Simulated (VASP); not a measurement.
Set up this calculation in VASP 6.6.1, as the native input.

- Task: single point
- Functional: PBEsol
- Potentials or basis: VASP PAW PBE potentials, release 64 (H, Cl)
- Cutoff: 500 eV
- k mesh: 16 × 16 × 16
- Occupations: gaussian, width 0.15 eV
- Spin: no spin polarisation
- Dipole correction: no
- Further INCAR settings: ALGO = Normal; EDIFF = 1e-06; NBANDS = 11

The structure of HCl lies in POSCAR:

```
HCl
1.0
    0.0000000000      2.6280000000      2.9565000000
    2.6280000000      0.0000000000      2.9565000000
    2.6280000000      2.6280000000      0.0000000000
H Cl
1 1
Direct
    0.0000000000      0.0000000000      0.0000000000
    0.5000000000      0.5000000000      0.5000000000
```

This cell differs from its parent crystal: strain -0.040 along x and y, +0.080 along z.

These files were run (other wordings do the same):

INCAR

```
  ALGO = Normal
  EDIFF = 1E-6
  ENCUT = 500
  GGA = PS
  GGA_COMPAT = False
  ISIF = 2
  ISMEAR = 0
  LASPH = True
  LCHARG = False
  LREAL = False
  LWAVE = False
  NBANDS = 11
  NELM = 120
  PREC = Accurate
  SIGMA = 0.15
```

KPOINTS

```
k-points
0
Gamma
  16 16 16
```

Potentials or basis: VASP PAW PBE potentials, release 64 (H, Cl).

The run is started by

```console
$ cat potpaw_PBE.64/H/POTCAR potpaw_PBE.64/Cl/POTCAR > POTCAR
$ mpirun -np 1 vasp_std > vasp.out
```

It gave:

| Item | Value |
| --- | --- |
| Pressure | -10.4 GPa |
| Band gap on the k mesh | zero (bands 4 and 5 overlap by 0.16 eV) |

Caveat: the cell differs from its parent crystal (strain -0.040 along x and y, +0.080 along z); the stress differs along the axes, from -13 to -5 GPa; the nearest neighbours stand farther apart than a usual bond; semilocal functionals underestimate gaps, and a narrow one can read as zero; the PAW data sets were made with another functional, which shifts forces and pressure a little.

Run time: 3 min on 1 thread of Intel Xeon 8481C (shared host), peak memory 0.26 GiB.
